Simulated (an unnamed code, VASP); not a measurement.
**Bi2S3 in VASP and in the unnamed code**

```xyz
20
Lattice="11.3540 0.0000 0.0000 0.0000 3.9911 0.0000 0.0000 0.0000 11.1880" Properties=species:S:1:pos:R:3 pbc="T T T"
Bi    5.4874    0.9978    3.6428
Bi    0.1896    2.9933    9.2368
Bi   11.1644    0.9978    1.9512
Bi    5.8666    2.9933    7.5452
Bi    3.8694    2.9933    0.3815
Bi    1.8076    0.9978    5.9755
Bi    9.5464    2.9933    5.2125
Bi    7.4846    0.9978   10.8065
S     3.2120    0.9978    2.1481
S     2.4650    2.9933    7.7421
S     8.8890    0.9978    3.4459
S     8.1420    2.9933    9.0399
S     6.2356    2.9933    1.4399
S    10.7954    0.9978    7.0339
S     0.5586    2.9933    4.1541
S     5.1184    0.9978    9.7481
S     4.2600    2.9933    4.9507
S     1.4170    0.9978   10.5447
S     9.9370    2.9933    0.6433
S     7.0940    0.9978    6.2373
```

Alike in both runs: task electric field gradients; functional PBE; k mesh 3 × 7 × 3; occupations fermi-dirac, width 0.02 eV; no spin polarisation.

```csv
,VASP,unnamed code
version,VASP 6.6.1,unnamed code
potentials or method,"VASP PAW PBE potentials, release 64 (Bi_d, S)",scalar-relativistic
plane-wave cutoff (eV),520,510
valence electrons in the cell,192,256
```

VASP gave:

| Item | Value |
| --- | --- |
| gap on the k mesh at the Fermi level (eV) | 1.39 |
| pressure (GPa) | 1.5 |
| traceless stress, the component that is largest in VASP (GPa) | 0.30 |
| rms of the force components (eV/Å) | 0.083 |
| size of Vzz on the site where it differs most (V/Å²) | 237.0 |

Task: What did the unnamed code give for the same quantities?

Result: gap on the k mesh at the Fermi level (eV): 1.38; pressure (GPa): 1.6; traceless stress, the component that is largest in VASP (GPa): 0.30; rms of the force components (eV/Å): 0.090; size of Vzz on the site where it differs most (V/Å²): 248.4.

Atom by atom the forces differ by 0.008 eV/Å (rms over components). VASP's potentials hold 192 valence electrons a cell and the unnamed code's 256, so a difference there can come from the potentials and not from the codes.

Neither program's run includes spin-orbit coupling.

Time and hardware:

|  | VASP | unnamed code |
| --- | --- | --- |
| wall time | not given | 123 s |
| run on | 4 cores (one MPI rank each) | 2 threads |
| processor | AMD EPYC 9R45 (Zen 5) | Arm Neoverse V1 |
| launch command | `mpirun -np 4 vasp_std > vasp.out` | `dft run input.yaml --threads 2 --pin off --max-ram 5120MiB --backend cpu --events-out ev --progress --plain --runs-dir out` |

Each time is that of a single run on a shared host, so it is rough. A run may also have computed things that aren't shown. The unnamed code was a development build. These times show the scale of the cost.
